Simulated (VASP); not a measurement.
# SrCo3 (Pmm2) in VASP: single point with PBEsol

Aim: the single point of SrCo3 with PBEsol.

Program: VASP 6.6.1. These are calculated values, not measurements. Logs are shortened: lines on timing, memory, paths and dates and some standing lists are left out, and cuts for length are marked.

### Step 1. The cell of the first run

It takes space group Pmm2 (No. 25, orthorhombic). Conventional cell: a = 3.910 Å, b = 3.910 Å, c = 3.910 Å, α = 90.00°, β = 90.00°, γ = 90.00°. Within 3.6 Å of Sr (site symmetry mm2) lie 12 Co at 2.75 to 2.78 Å. Within 3.6 Å of Co (site symmetry mm2) lie 4 Sr at 2.76 Å and 8 Co at 2.76 to 2.77 Å. Co (site symmetry mm2) has 4 Sr at 2.75 to 2.78 Å and 8 Co at 2.75 to 2.78 Å within 3.6 Å. Co (site symmetry mm2) has 8 Co at 2.75 to 2.78 Å and 4 Sr at 2.76 Å within 3.6 Å.

### Step 2. Single point, PBEsol, collinear spin, ferromagnetic start (atom 3 (Co) moved 0.02 Å along y)

INCAR reads:

```
PREC = Accurate
ENCUT = 520
EDIFF = 1E-6
ISMEAR = 0
SIGMA = 0.05
LREAL = F
LASPH = T
NELM = 150
ALGO = Fast
ISIF = 2
LWAVE = F
LCHARG = F
ISPIN = 2
MAGMOM = 0 1.62 1.62 1.62
LORBIT = 11
LMAXMIX = 4
GGA = PS
NBANDS = 30
```

KPOINTS reads:

```
Automatic mesh
0
Gamma
  8 8 8
```

POSCAR reads:

```
SrCo3
1.0
    3.9102078348      0.0000000000      0.0000000000
    0.0000000000      3.9102078348      0.0000000000
    0.0000000000      0.0000000000      3.9102078348
Sr Co
1 3
Direct
    0.0000000000      0.0000000000      0.0000000000
    0.0000000000      0.5000000000      0.5000000000
    0.5000000000      0.5051148176      0.0000000000
    0.5000000000      0.0000000000      0.5000000000
```

Potentials or basis: VASP PAW PBE potentials, release 64 (Sr_sv, Co).

The run is started by

```console
$ cat potpaw_PBE.64/Sr_sv/POTCAR potpaw_PBE.64/Co/POTCAR > POTCAR
$ mpirun -np 1 vasp_std > vasp.out
```

OUTCAR:

```text
PREC = Accurate
   ENCUT = 520
   EDIFF = 1E-6
   ISMEAR = 0
   LREAL = F
   LASPH = T
   NELM = 150
   ISIF = 2
   ISPIN = 2
   LORBIT = 11
   GGA = PS

 ion  position               nearest neighbor table
   1  0.000  0.000  0.000-   3 2.75   3 2.75   4 2.76   2 2.76   4 2.76   2 2.76   2 2.76   2 2.76
                             4 2.76   4 2.76   3 2.78   3 2.78
   2  0.000  0.500  0.500-   1 2.76   4 2.76   1 2.76   1 2.76   4 2.76   1 2.76   4 2.76   4 2.76
                             3 2.77   3 2.77   3 2.77   3 2.77
   3  0.500  0.505  0.000-   1 2.75   4 2.75   4 2.75   1 2.75   2 2.77   2 2.77   2 2.77   2 2.77
                             1 2.78   4 2.78   4 2.78   1 2.78
   4  0.500  0.000  0.500-   3 2.75   3 2.75   1 2.76   1 2.76   2 2.76   2 2.76   1 2.76   2 2.76
                             1 2.76   2 2.76   3 2.78   3 2.78

  LATTYP: Found a simple cubic cell.
 ALAT       =     3.9102078348

  Lattice vectors:

 A1 = (   3.9102078348,   0.0000000000,   0.0000000000)
 A2 = (   0.0000000000,   3.9102078348,   0.0000000000)
 A3 = (   0.0000000000,   0.0000000000,   3.9102078348)

Analysis of symmetry for initial positions (statically):
=====================================================================
 Subroutine PRICEL returns:
 Original cell was already a primitive cell.

 Routine SETGRP: Setting up the symmetry group for a
 simple cubic supercell.

 Subroutine GETGRP returns: Found  4 space group operations
 (whereof  4 operations were pure point group operations)
 out of a pool of 48 trial point group operations.

The static configuration has the point symmetry C_2v.

Analysis of symmetry for dynamics (positions and initial velocities):
=====================================================================
 Subroutine PRICEL returns:
 Original cell was already a primitive cell.

 Routine SETGRP: Setting up the symmetry group for a
 simple cubic supercell.

 Subroutine GETGRP returns: Found  4 space group operations
 (whereof  4 operations were pure point group operations)
 out of a pool of 48 trial point group operations.

The dynamic configuration has the point symmetry C_2v.

Analysis of structural, dynamic, and magnetic symmetry:
=====================================================================
 Subroutine PRICEL returns:
 Original cell was already a primitive cell.

 Routine SETGRP: Setting up the symmetry group for a
 simple cubic supercell.
[... 134 lines left out ...]
   GGA     = PS    functional components
   LHFCALC =     F    Hartree Fock is set to
   AEXX    =    0.0000 exact exchange contribution
   IVDW    =     0    specifies the selected vdW correction
   LEPSILON=     F    determine dielectric tensor
   LRPA    =     F    only Hartree local field effects (RPA)
 spin polarized calculation
 RMM-DIIS sequential band-by-band and
 Gauss-broadening in eV      SIGMA  =   0.05
  energy-cutoff  :      520.00
  volume of cell :       59.79
 maximum number of plane-waves:      1640
 NGX is ok and might be reduce to    30
   NGX = 15   NGY = 15   NGZ = 15

 number of electron      36.9999998 magnetization       4.0883155

 Free energy of the ion-electron system (eV)
  ---------------------------------------------------
  ext. energy  EPLUGINS =         0.00000000
  ---------------------------------------------------
  free energy    TOTEN  =       -21.31948320 eV

  energy without entropy =      -21.31095530  energy(sigma->0) =      -21.31521925

 E-fermi :   6.7034     XC(G=0): -12.0491

 val. band max:        6.7020504648   @ k =   0.1250   0.1250   0.5000
 cond. band min:       6.7088411910   @ k =   0.3750   0.0000   0.3750
 fundamental gap:      0.0067907262
 Fermi energy:         6.7033528079

 spin component 1

 k-point     1 :       0.0000    0.0000    0.0000
  band No.  band energies     occupation
      1     -26.6350      1.00000
      2      -8.8781      1.00000
      3      -8.8779      1.00000
      4      -8.8777      1.00000
      5       0.2621      1.00000
      6       2.9499      1.00000
[... 781 lines left out ...]
     29      16.1330      0.00000
     30      16.6442      0.00000

 [... further k-points ...]

 spin component 2

 k-point     1 :       0.0000    0.0000    0.0000
  band No.  band energies     occupation
      1     -26.7027      1.00000
      2      -8.9647      1.00000
      3      -8.9645      1.00000
      4      -8.9644      1.00000
      5       0.3332      1.00000
      6       3.7557      1.00000
[... 781 lines left out ...]
     29      16.2775      0.00000
     30      16.9027      0.00000

 [... further k-points ...]

------------------------ aborting loop because EDIFF is reached ----------------------------------------

  FORCE on cell =-STRESS in cart. coord.  units (eV):
  Direction    XX          YY          ZZ          XY          YZ          ZX
  --------------------------------------------------------------------------------------
  -------------------------------------------------------------------------------------
  Total        0.1783106      0.1731016      0.1771268      0.0000000      0.0000000      0.0000000
  in kB        4.7784634      4.6388682      4.7467399      0.0000000      0.0000000      0.0000000
  external PRESSURE =       4.7213572 kB  Pullay stress =       0.0000000 kB

 VOLUME and BASIS-vectors are now :
 -----------------------------------------------------------------------------
  energy-cutoff  :      520.00
  volume of cell :       59.79
      direct lattice vectors                 reciprocal lattice vectors
     3.910207835  0.000000000  0.000000000     0.255740882  0.000000000  0.000000000
     0.000000000  3.910207835  0.000000000     0.000000000  0.255740882  0.000000000
     0.000000000  0.000000000  3.910207835     0.000000000  0.000000000  0.255740882

 POSITION                                       TOTAL-FORCE (eV/Angst)
 -----------------------------------------------------------------------------------
      0.00000      0.00000      0.00000         0.000000      0.101413      0.000000
      0.00000      1.95510      1.95510         0.000000     -0.008745      0.000000
      1.95510      1.97510      0.00000         0.000000     -0.076259      0.000000
      1.95510      0.00000      1.95510         0.000000     -0.016409      0.000000
 -----------------------------------------------------------------------------------
    total drift:                                0.000000      0.000165      0.000003

  FREE ENERGIE OF THE ION-ELECTRON SYSTEM (eV)
  ---------------------------------------------------
  free  energy   TOTEN  =       -21.3194831975 eV

  energy  without entropy=      -21.3109552958  energy(sigma->0) =      -21.31521925

 total charge

# of ion       s       p       d       tot
------------------------------------------
    1        2.085   5.739   0.567   8.391
    2        0.445   0.290   7.307   8.042
    3        0.445   0.290   7.307   8.043
    4        0.445   0.290   7.307   8.042
--------------------------------------------------
tot          3.420   6.610  22.488  32.518

 magnetization (x)

# of ion       s       p       d       tot
------------------------------------------
    1       -0.006  -0.021  -0.087  -0.114
    2       -0.011  -0.016   1.478   1.451
    3       -0.011  -0.016   1.477   1.450
    4       -0.011  -0.016   1.478   1.451
--------------------------------------------------
tot         -0.038  -0.069   4.346   4.238
```

Run time: 11 min. Hardware: 1 thread of Intel Xeon 8259CL, shared host; peak memory 0.44 GiB.

Results:

* Free energy: -21.3195 eV
* Pressure: 0.5 GPa
* Largest force: 0.101 eV/Å
* Net moment: 4.09 μB per cell
* Site moments: Sr -0.11; Co +1.45 μB
* Valence electrons inside the program's atomic spheres: Sr 8.39; Co 8.04

Forces in eV/Å, atoms in the order of the input:
```
Sr   0.000  0.101  0.000
Co   0.000 -0.009  0.000
Co   0.000 -0.076  0.000
Co   0.000 -0.016  0.000
```

Levels at points of the mesh, in eV from the Fermi level:
Spin up:
```
           k point  band 17  band 18  band 19  band 20  band 21  band 22  band 23  band 24  band 25  band 26
(0.00, 0.00, 0.00)    -0.76    -0.52    -0.52    -0.52     3.33     3.34     3.51     3.51     3.51     7.79
(0.50, 0.00, 0.00)    -1.42    -1.13    -1.12    -1.12    -0.52     2.71     2.71     3.08     7.19     7.27
(0.00, 0.50, 0.00)    -1.42    -1.13    -1.12    -1.12    -0.52     2.71     2.71     3.08     7.19     7.27
(0.00, 0.00, 0.50)    -1.42    -1.13    -1.12    -1.12    -0.52     2.71     2.71     3.08     7.19     7.27
(0.50, 0.50, 0.00)    -1.63    -1.50    -1.20    -1.04    -0.37     1.40     1.40     4.03     4.03     7.37
(0.00, 0.50, 0.50)    -1.64    -1.50    -1.20    -1.04    -0.37     1.40     1.40     4.03     4.03     7.37
(0.50, 0.00, 0.50)    -1.64    -1.50    -1.20    -1.04    -0.37     1.40     1.40     4.03     4.03     7.37
(0.50, 0.50, 0.50)    -0.69    -0.69    -0.69    -0.46     1.87     1.87     1.87     2.74     2.75     2.75
```
Spin down:
```
           k point  band 13  band 14  band 15  band 16  band 17  band 18  band 19  band 20
(0.00, 0.00, 0.00)    -0.39    -0.39     0.56     0.56     0.95     0.95     0.95     0.97
(0.50, 0.00, 0.00)    -0.86    -0.86    -0.05     0.01     0.04     0.04     0.14     0.66
(0.00, 0.50, 0.00)    -0.86    -0.86    -0.06     0.01     0.04     0.04     0.14     0.66
(0.00, 0.00, 0.50)    -0.87    -0.86    -0.05     0.01     0.04     0.04     0.14     0.66
(0.50, 0.50, 0.00)    -0.71    -0.58    -0.49    -0.17    -0.06     0.05     0.05     0.08
(0.00, 0.50, 0.50)    -0.71    -0.58    -0.49    -0.17    -0.06     0.05     0.05     0.08
(0.50, 0.00, 0.50)    -0.71    -0.58    -0.49    -0.17    -0.06     0.05     0.05     0.08
(0.50, 0.50, 0.50)    -0.26    -0.26    -0.26    -0.15    -0.15     0.87     0.87     0.87
```

Caveat: the cell differs from its parent crystal (atom 3 (Co) moved 0.02 Å along y); the PAW data sets were made with another functional, which shifts forces and pressure a little.
